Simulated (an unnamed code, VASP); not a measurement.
# Two plane-wave programs on As5S

```xyz
6
Lattice="3.5935 0.0000 0.0000 -1.7967 3.1120 0.0000 0.0000 0.0000 17.0444" Properties=species:S:1:pos:R:3 pbc="T T T"
As    1.7967    1.0373   14.5452
As    0.0000    0.0000   11.5229
As    1.7967    1.0373    8.5222
As    0.0000    0.0000    5.5215
As    1.7967    1.0373    2.4992
S     0.0000    0.0000    0.0000
```

Change from the starting cell: species swapped into the Ca5Mg type (P-6m2, No. 187).

Alike in both runs: task relaxation of cell and atoms; functional PBE; k mesh 6 × 6 × 1; occupations gaussian, width 0.1 eV; no spin polarisation.

|  | VASP | unnamed code |
| --- | --- | --- |
| version | VASP 6.6.1 | unnamed code |
| potentials or method | VASP PAW PBE potentials, release 64 (As_d, S) | scalar-relativistic, plane waves, PAW |
| plane-wave cutoff (eV) | 510 | 420 |
| valence electrons in the cell | 81 | 81 |

The unnamed code gave:

```
gap on the k mesh at the Fermi level, each at its own relaxed structure (eV)  : none
relaxed volume (Å³/atom)                                                      : 21.41
relaxed length of the cell vector where the two differ most in proportion (Å) : 3.105
```

**Question.** What did VASP give for the same quantities?

**Answer.** gap on the k mesh at the Fermi level, each at its own relaxed structure (eV): none; relaxed volume (Å³/atom): 20.58; relaxed length of the cell vector where the two differ most in proportion (Å): 3.047.

A gap of «none» marks a metal or a gap that the smearing closes.

The k mesh is coarse, so the values compare programs but aren't converged. Noted on VASP's run: the volume moved by over 15 %.

Time and hardware:

|  | VASP | unnamed code |
| --- | --- | --- |
| wall time | not given | 126 s |
| run on | 1 core | 1 thread |
| processor | Intel Xeon Platinum 8375C (Ice Lake) | AMD EPYC (Zen 3) |
| launch command | `mpirun -np 1 vasp_std > vasp.out` | `dft run input.yaml --threads 1 --pin off --max-ram 2560MiB --backend cpu --events-out ev --progress --plain --runs-dir out` |

Each run was timed once on a host shared with other jobs, which can slow it. The unnamed code's time covers its whole relaxation, of 15 steps. The unnamed code was a development build. These times show the scale of the cost.
